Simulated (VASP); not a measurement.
# CuO (Pm-3m) in VASP: single point with PBEsol+U

Aim: the single point of CuO with PBEsol+U.

Everything below comes from runs of VASP 6.6.1. Logs are shortened: lines on timing, memory, paths and dates and some standing lists are left out, and cuts for length are marked.

## Step 1: The cell of the first run

It takes space group Pm-3m (No. 221, cubic). Conventional cell: a = 2.553 Å, b = 2.553 Å, c = 2.553 Å, α = 90.00°, β = 90.00°, γ = 90.00°. Within 2.9 Å of Cu (site symmetry m-3m) lie 8 O at 2.21 Å and 6 Cu at 2.55 Å. Within 2.9 Å of O (site symmetry m-3m) lie 8 Cu at 2.21 Å and 6 O at 2.55 Å.

## Step 2: Single point, PBEsol+U

Input file INCAR:

```
SYSTEM = CuO
PREC = Accurate
ENCUT = 600
EDIFF = 1E-6
ISMEAR = 0
SIGMA = 0.05
LREAL = .False.
LASPH = .True.
NELM = 200
ALGO = Normal
ISIF = 2
LWAVE = .False.
LCHARG = .False.
LMAXMIX = 4
LDAU = .True.
LDAUTYPE = 2
LDAUL = 2 -1
LDAUU = 4 0
LDAUJ = 0 0
LDAUPRINT = 1
GGA = PS
NBANDS = 16
GGA_COMPAT = .False.
```

Input file KPOINTS:

```
Automatic mesh
0
Gamma
  7 7 7
  0 0 0
```

Input file POSCAR:

```
CuO
1.0
    2.5525506100      0.0000000000      0.0000000000
    0.0000000000      2.5525506100      0.0000000000
    0.0000000000      0.0000000000      2.5525506100
Cu O
1 1
Direct
    0.0000000000      0.0000000000      0.0000000000
    0.5000000000      0.5000000000      0.5000000000
```

Potentials or basis: VASP PAW PBE potentials, release 64 (Cu, O).

Command:

```
cat potpaw_PBE.64/Cu/POTCAR potpaw_PBE.64/O/POTCAR > POTCAR
mpirun -np 1 vasp_std > vasp.out
```

OUTCAR:

```text
SYSTEM = CuO
   PREC = Accurate
   ENCUT = 600
   EDIFF = 1E-6
   ISMEAR = 0
   LREAL = .False.
   LASPH = .True.
   NELM = 200
   ISIF = 2
   GGA = PS

 ion  position               nearest neighbor table
   1  0.000  0.000  0.000-   2 2.21   2 2.21   2 2.21   2 2.21   2 2.21   2 2.21   2 2.21   2 2.21

   2  0.500  0.500  0.500-   1 2.21   1 2.21   1 2.21   1 2.21   1 2.21   1 2.21   1 2.21   1 2.21

  LATTYP: Found a simple cubic cell.
 ALAT       =     2.5525506100

  Lattice vectors:

 A1 = (   2.5525506100,   0.0000000000,   0.0000000000)
 A2 = (   0.0000000000,   2.5525506100,   0.0000000000)
 A3 = (   0.0000000000,   0.0000000000,   2.5525506100)

Analysis of symmetry for initial positions (statically):
=====================================================================
 Subroutine PRICEL returns:
 Original cell was already a primitive cell.

 Routine SETGRP: Setting up the symmetry group for a
 simple cubic supercell.

 Subroutine GETGRP returns: Found 48 space group operations
 (whereof 48 operations were pure point group operations)
 out of a pool of 48 trial point group operations.

The static configuration has the point symmetry O_h .

Analysis of symmetry for dynamics (positions and initial velocities):
=====================================================================
 Subroutine PRICEL returns:
 Original cell was already a primitive cell.

 Routine SETGRP: Setting up the symmetry group for a
 simple cubic supercell.

 Subroutine GETGRP returns: Found 48 space group operations
 (whereof 48 operations were pure point group operations)
 out of a pool of 48 trial point group operations.

The dynamic configuration has the point symmetry O_h .

 Subroutine INISYM returns: Found 48 space group operations
 (whereof 48 operations are pure point group operations),
 and found     1 'primitive' translations

----------------------------------------------------------------------------------------

                                     Primitive cell

  volume of cell :      16.6312

  direct lattice vectors                    reciprocal lattice vectors
     2.552550610  0.000000000  0.000000000     0.391765004  0.000000000  0.000000000
     0.000000000  2.552550610  0.000000000     0.000000000  0.391765004  0.000000000
     0.000000000  0.000000000  2.552550610     0.000000000  0.000000000  0.391765004

  length of vectors
     2.552550610  2.552550610  2.552550610     0.391765004  0.391765004  0.391765004

  position of ions in fractional coordinates (direct lattice)
     0.000000000  0.000000000  0.000000000
     0.500000000  0.500000000  0.500000000

  ion indices of the primitive-cell ions
   primitive index   ion index
                 1           1
                 2           2

----------------------------------------------------------------------------------------

 KPOINTS: Automatic mesh

Automatic generation of k-mesh.
 Grid dimensions read from file:
 generate k-points for:    7    7    7

 Generating k-lattice:

  Cartesian coordinates                     Fractional coordinates (reciprocal lattice)
     0.055966429  0.000000000  0.000000000     0.142857143  0.000000000  0.000000000
     0.000000000  0.055966429  0.000000000     0.000000000  0.142857143  0.000000000
     0.000000000  0.000000000  0.055966429     0.000000000  0.000000000  0.142857143

  Length of vectors
     0.055966429  0.055966429  0.055966429

  Shift w.r.t. Gamma in fractional coordinates (k-lattice)
     0.000000000  0.000000000  0.000000000

 Subroutine IBZKPT returns following result:
 ===========================================

 Found     20 irreducible k-points:

 Following reciprocal coordinates:
            Coordinates               Weight
  0.000000  0.000000  0.000000      1.000000
  0.142857  0.000000  0.000000      6.000000
  0.285714  0.000000  0.000000      6.000000
  0.428571  0.000000  0.000000      6.000000
  0.142857  0.142857  0.000000     12.000000
  0.285714  0.142857  0.000000     24.000000
[... 12 lines left out ...]
  0.428571  0.428571  0.285714     24.000000
  0.428571  0.428571  0.428571      8.000000
   k-points           NKPTS =     20   k-points in BZ     NKDIM =     20   number of bands    NBANDS=     16
   number of dos      NEDOS =    301   number of ions     NIONS =      2
   total plane-waves  NPLWV =   8000
   dimension x,y,z NGX =    20 NGY =   20 NGZ =   20
   dimension x,y,z NGXF=    40 NGYF=   40 NGZF=   40
   ions per type =               1   1
   NGX,Y,Z   is equivalent  to a cutoff of  13.03, 13.03, 13.03 a.u.
   NGXF,Y,Z  is equivalent  to a cutoff of  26.05, 26.05, 26.05 a.u.
 SYSTEM =  CuO
   PREC   = accura    normal or accurate (medium, high low for compatibility)
   ISTART =      0    job   : 0-new  1-cont  2-samecut
   ICHARG =      2    charge: 1-file 2-atom 10-const
   ISPIN  =      1    spin polarized calculation?
   LNONCOLLINEAR =      F non collinear calculations
   LSORBIT =      F    spin-orbit coupling
   LASPH  =      T    aspherical Exc in radial PAW
   ENCUT  =  600.0 eV  44.10 Ry    6.64 a.u.   5.10  5.10  5.10*2*pi/ulx,y,z
   NELM   =    200;   NELMIN=  2; NELMDL= -5     # of ELM steps
   EDIFF  = 0.1E-05   stopping-criterion for ELM
   LREAL  =      F    real-space projection
   EDIFFG = 0.1E-04   stopping-criterion for IOM
   NSW    =      0    number of steps for IOM
   IBRION =     -1    ionic relax: 0-MD 1-quasi-New 2-CG
   NFREE  =      0    steps in history (QN), initial steepest desc. (CG)
   ISIF   =      2    stress and relaxation
   ISYM   =      2    0-nonsym 1-usesym 2-fastsym
   POTIM  = 0.5000    time-step for ionic-motion
   TEBEG  =    0.0;   TEEND  =   0.0 temperature during run
   PSTRESS=    0.0 pullay stress
   NELECT =      17.0000    total number of electrons
   NUPDOWN=      -1.0000    fix difference up-down
   EMIN   =  10.00;   EMAX   =-10.00  energy-range for DOS
   EFERMI =   0.00;   METHOD = LEGACY
   ISMEAR =     0;   SIGMA  =   0.05  broadening in eV -4-tet -1-fermi 0-gaus
   EFERMI_NEDOS =   21; number of points for ismear=-14 and -15
   IALGO  =     38    algorithm
   IMIX   =      4    mixing-type and parameters
     AMIX     =   0.40;   BMIX     =  1.00
     AMIX_MAG =   1.60;   BMIX_MAG =  1.00
  volume/ion in A,a.u.               =       8.32        56.12
  Fermi-wavevector in a.u.,A,eV,Ry     =   1.649112  3.116370 37.001994  2.719570
  Thomas-Fermi vector in A             =   2.738287
   LORBIT       =      0    0 simple, 1 ext, 2 COOP (PROOUT), +10 PAW based schemes
 LDA+U is selected, type is set to LDAUTYPE =  2
   angular momentum for each species LDAUL =     2   -1
   U (eV)           for each species LDAUU =   4.0  0.0
   J (eV)           for each species LDAUJ =   0.0  0.0
   GGA     = PS    functional components
   LHFCALC =     F    Hartree Fock is set to
   AEXX    =    0.0000 exact exchange contribution
   IVDW    =     0    specifies the selected vdW correction
   LEPSILON=     F    determine dielectric tensor
   LRPA    =     F    only Hartree local field effects (RPA)
 non-spin polarized calculation
 Gauss-broadening in eV      SIGMA  =   0.05
  energy-cutoff  :      600.00
  volume of cell :       16.63
 maximum number of plane-waves:       570
   NGX = 11   NGY = 11   NGZ = 11

atom =   1  type =  1  l = 2

 onsite density matrix

spin component  1

  0.9153 -0.0000 -0.0000  0.0000  0.0000
 -0.0000  0.9153 -0.0000  0.0000 -0.0000
 -0.0000 -0.0000  0.9588  0.0000  0.0000
  0.0000  0.0000  0.0000  0.9153  0.0000
  0.0000 -0.0000  0.0000  0.0000  0.9588

spin component  2

  0.9153 -0.0000 -0.0000  0.0000  0.0000
 -0.0000  0.9153 -0.0000  0.0000 -0.0000
 -0.0000 -0.0000  0.9588  0.0000  0.0000
  0.0000  0.0000  0.0000  0.9153  0.0000
  0.0000 -0.0000  0.0000  0.0000  0.9588

 occupancies and eigenvectors

  o =  0.9153  v =  1.0000  0.0000  0.0000  0.0000  0.0000  0.0000  0.0000  0.0000  0.0000  0.0000      0.0000  0.0000  0.0000  0.0000  0.0000  0.0000  0.0000  0.0000  0.0000  0.0000
  o =  0.9153  v =  0.0000 -0.6465  0.0000 -0.7629  0.0000  0.0000  0.0000  0.0000  0.0000  0.0000      0.0000  0.0000  0.0000  0.0000  0.0000  0.0000  0.0000  0.0000  0.0000  0.0000
  o =  0.9153  v =  0.0000  0.0000  0.0000  0.0000  0.0000  1.0000  0.0000  0.0000  0.0000  0.0000      0.0000  0.0000  0.0000  0.0000  0.0000  0.0000  0.0000  0.0000  0.0000  0.0000
  o =  0.9153  v =  0.0000  0.0000  0.0000  0.0000  0.0000  0.0000 -0.6465  0.0000 -0.7629  0.0000      0.0000  0.0000  0.0000  0.0000  0.0000  0.0000  0.0000  0.0000  0.0000  0.0000
  o =  0.9153  v =  0.0000  0.7629 -0.0000 -0.6465  0.0000  0.0000  0.0000  0.0000  0.0000  0.0000      0.0000  0.0000  0.0000  0.0000  0.0000  0.0000  0.0000  0.0000  0.0000  0.0000
  o =  0.9153  v =  0.0000  0.0000  0.0000  0.0000  0.0000  0.0000  0.7629 -0.0000 -0.6465  0.0000      0.0000  0.0000  0.0000  0.0000  0.0000  0.0000  0.0000  0.0000  0.0000  0.0000
  o =  0.9588  v =  0.0000  0.0000  0.0000  0.0000  0.0000  0.0000 -0.0000 -0.9695  0.0000  0.2452      0.0000  0.0000  0.0000  0.0000  0.0000  0.0000  0.0000  0.0000  0.0000  0.0000
  o =  0.9588  v =  0.0000 -0.0000 -0.9695  0.0000  0.2452  0.0000  0.0000  0.0000  0.0000  0.0000      0.0000  0.0000  0.0000  0.0000  0.0000  0.0000  0.0000  0.0000  0.0000  0.0000
  o =  0.9588  v =  0.0000  0.0000  0.2452  0.0000  0.9695  0.0000  0.0000  0.0000  0.0000  0.0000      0.0000  0.0000  0.0000  0.0000  0.0000  0.0000  0.0000  0.0000  0.0000  0.0000
  o =  0.9588  v =  0.0000  0.0000  0.0000  0.0000  0.0000  0.0000  0.0000  0.2452  0.0000  0.9695      0.0000  0.0000  0.0000  0.0000  0.0000  0.0000  0.0000  0.0000  0.0000  0.0000

 number of electron      16.9999977 magnetization

 Free energy of the ion-electron system (eV)
  ---------------------------------------------------
  ext. energy  EPLUGINS =         0.00000000
  ---------------------------------------------------
  free energy    TOTEN  =        -8.19889708 eV

  energy without entropy =       -8.19821534  energy(sigma->0) =       -8.19855621

 E-fermi :   6.9638     XC(G=0): -13.5644

 val. band max:        6.8908632864   @ k =   0.2857   0.2857   0.0000
 cond. band min:       7.0422706261   @ k =   0.4286   0.2857   0.1429
 fundamental gap:      0.1514073396
 Fermi energy:         6.9637857923

 k-point     1 :       0.0000    0.0000    0.0000
  band No.  band energies     occupation
      1     -12.7568      2.00000
      2       2.6673      2.00000
      3       2.6673      2.00000
      4       4.7672      2.00000
      5       4.7672      2.00000
      6       4.7672      2.00000
[... 8 lines left out ...]
     15      28.4465      0.00000
     16      41.3702      0.00000

 k-point     2 :       0.1429    0.0000    0.0000
  band No.  band energies     occupation
      1     -12.5246      2.00000
      2       2.2331      2.00000
      3       2.7228      2.00000
      4       4.0575      2.00000
      5       4.0575      2.00000
      6       4.3899      2.00000
[... 8 lines left out ...]
     15      29.6330      0.00000
     16      36.7433      0.00000

 k-point     3 :       0.2857    0.0000    0.0000
  band No.  band energies     occupation
      1     -11.9378      2.00000
      2       0.3930      2.00000
      3       2.8494      2.00000
      4       3.3831      2.00000
      5       3.3831      2.00000
      6       4.6057      2.00000
[... 8 lines left out ...]
     15      32.4432      0.00000
     16      32.9697      0.00000

 k-point     4 :       0.4286    0.0000    0.0000
  band No.  band energies     occupation
      1     -11.3758      2.00000
      2      -1.1060      2.00000
      3       2.9530      2.00000
      4       3.0131      2.00000
      5       3.0131      2.00000
      6       4.8335      2.00000
[... 8 lines left out ...]
     15      29.6040      0.00000
     16      37.3751      0.00000
[... 248 lines left out ...]
 k-point    18 :       0.4286    0.2857    0.2857
  band No.  band energies     occupation
      1     -10.3235      2.00000
      2       0.5747      2.00000
      3       1.2477      2.00000
      4       2.5299      2.00000
      5       4.0809      2.00000
      6       4.4303      2.00000
[... 8 lines left out ...]
     15      29.2927      0.00000
     16      32.2955      0.00000

 k-point    19 :       0.4286    0.4286    0.2857
  band No.  band energies     occupation
      1      -9.9569      2.00000
      2       0.6655      2.00000
      3       0.6877      2.00000
      4       1.7818      2.00000
      5       4.2779      2.00000
      6       4.9279      2.00000
[... 8 lines left out ...]
     15      30.1730      0.00000
     16      30.4453      0.00000

 k-point    20 :       0.4286    0.4286    0.4286
  band No.  band energies     occupation
      1      -9.5423      2.00000
      2       0.4011      2.00000
      3       0.4011      2.00000
      4       0.6592      2.00000
      5       4.9794      2.00000
      6       4.9794      2.00000
[... 8 lines left out ...]
     15      29.9212      0.00000
     16      29.9212      0.00000

------------------------ aborting loop because EDIFF is reached ----------------------------------------

  FORCE on cell =-STRESS in cart. coord.  units (eV):
  Direction    XX          YY          ZZ          XY          YZ          ZX
  --------------------------------------------------------------------------------------
  -------------------------------------------------------------------------------------
  Total        0.4833191      0.4833191      0.4833191     -0.0000000     -0.0000000      0.0000000
  in kB       46.5609134     46.5609134     46.5609134     -0.0000000     -0.0000000      0.0000000
  external PRESSURE =      46.5609134 kB  Pullay stress =       0.0000000 kB

 VOLUME and BASIS-vectors are now :
 -----------------------------------------------------------------------------
  energy-cutoff  :      600.00
  volume of cell :       16.63
      direct lattice vectors                 reciprocal lattice vectors
     2.552550610  0.000000000  0.000000000     0.391765004  0.000000000  0.000000000
     0.000000000  2.552550610  0.000000000     0.000000000  0.391765004  0.000000000
     0.000000000  0.000000000  2.552550610     0.000000000  0.000000000  0.391765004

 POSITION                                       TOTAL-FORCE (eV/Angst)
 -----------------------------------------------------------------------------------
      0.00000      0.00000      0.00000         0.000000      0.000000      0.000000
      1.27628      1.27628      1.27628         0.000000      0.000000      0.000000
 -----------------------------------------------------------------------------------
    total drift:                                0.000000      0.000000      0.000000

  FREE ENERGIE OF THE ION-ELECTRON SYSTEM (eV)
  ---------------------------------------------------
  free  energy   TOTEN  =        -8.1988970760 eV

  energy  without entropy=       -8.1982153394  energy(sigma->0) =       -8.19855621
```

It took 5.5 s on 1 thread of Intel Xeon 8481C, shared host; peak memory 0.12 GiB.

Results:

```yaml
Free_energy: -8.1989 eV
Pressure: 4.7 GPa
Band_gap_on_the_k_mesh: zero (an odd number of electrons rules out a gap without spin polarisation)
```

Levels at points of the mesh, in eV from the Fermi level:
```
           k point  band 7  band 8  band 9  band 10  band 11  band 12
(0.00, 0.00, 0.00)   -1.78   -1.78   -1.78     1.82    15.93    15.93
```

Eigenvalues of the final occupation matrices:
| site | spin | trace | eigenvalues |
| --- | --- | --- | --- |
| site 1 d | 1 | 4.66 | 0.92 0.92 0.92 0.96 0.96 |
| site 1 d | 2 | 4.66 | 0.92 0.92 0.92 0.96 0.96 |

Caveat: the cell stands under pressure; the PAW data sets were made with another functional, which shifts forces and pressure a little; an odd number of electrons without spin polarisation forces a metal; a magnetic or distorted state may lie lower; U without spin polarisation on a metal has little footing.

The gap in the log of VASP goes by the Fermi energy; the results here count the filled bands.